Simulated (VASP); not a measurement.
Wanted: the native input for a VASP 6.6.1 run.

```yaml
Task: single point
Functional: r2SCAN
Potentials_or_basis: VASP PAW PBE potentials, release 64 (Ca_sv, O)
Cutoff: 520 eV
k_mesh: 8 × 8 × 8
Occupations: gaussian, width 0.02 eV
Spin: no spin polarisation
Dipole_correction: no
Further_INCAR_settings: ALGO = Normal; EDIFF = 1e-07; NBANDS = 15
```

Crystal: CaO.

```
Ca O
1.0
     0.00000    2.39768    2.39768
     2.39768    0.00000    2.39768
     2.39768    2.39768    0.00000
Ca O
1 1
Direct
  0.00000 0.00000 0.00000
  0.50000 0.50000 0.50000
```

The input as run:

POSCAR

```
CaO
1.0
    0.0000000000      2.3976771407      2.3976771407
    2.3976771407      0.0000000000      2.3976771407
    2.3976771407      2.3976771407      0.0000000000
Ca O
1 1
Direct
    0.0000000000      0.0000000000      0.0000000000
    0.5000000000      0.5000000000      0.5000000000
```

INCAR.step1

```
PREC     = Accurate       # precision mode
ENCUT    = 520            # plane-wave cutoff, eV
ISMEAR   = 0              # smearing method
SIGMA    = 0.02           # smearing width, eV
LREAL    = False          # projectors in reciprocal space
LASPH    = True           # aspherical terms in the spheres
NELM     = 80             # most SCF steps
NBANDS   = 15             # bands
GGA      = PE             # functional
ALGO     = Normal         # electronic algorithm
EDIFF    = 1E-4           # SCF threshold, eV
LWAVE    = True           # write WAVECAR
LCHARG   = False          # write CHGCAR
```

INCAR.step2

```
PREC     = Accurate       # precision mode
ENCUT    = 520            # plane-wave cutoff, eV
EDIFF    = 1E-7           # SCF threshold, eV
ISMEAR   = 0              # smearing method
SIGMA    = 0.02           # smearing width, eV
LREAL    = False          # projectors in reciprocal space
LASPH    = True           # aspherical terms in the spheres
NELM     = 80             # most SCF steps
ALGO     = Normal         # electronic algorithm
ISIF     = 2              # what is computed and relaxed
LWAVE    = False          # write WAVECAR
LCHARG   = False          # write CHGCAR
METAGGA  = R2SCAN         # meta-GGA
LMIXTAU  = True         
NBANDS   = 15             # bands
ISTART   = 1
```

KPOINTS

```
Automatic mesh
0
Gamma
  8 8 8
```

Potentials or basis: VASP PAW PBE potentials, release 64 (Ca_sv, O).

The run is started by

```bash
$ cat potpaw_PBE.64/Ca_sv/POTCAR potpaw_PBE.64/O/POTCAR > POTCAR
$ cp INCAR.step1 INCAR
$ mpirun -np 1 vasp_std > vasp.out
$ cp INCAR.step2 INCAR
$ mpirun -np 1 vasp_std > vasp.out
```

Results of the run:

| Quantity | Value |
| --- | --- |
| Pressure | 1.0 GPa |
| Band gap on the k mesh | 4.19 eV (least direct gap 4.56 eV) |

Caveat: the PAW data sets were made with another functional, which shifts forces and pressure a little.

Wall time 33 s on 1 thread of Intel(R) Xeon(R) 6975P-C (Granite Rapids), with other jobs on the host, peak memory 0.16 GiB.
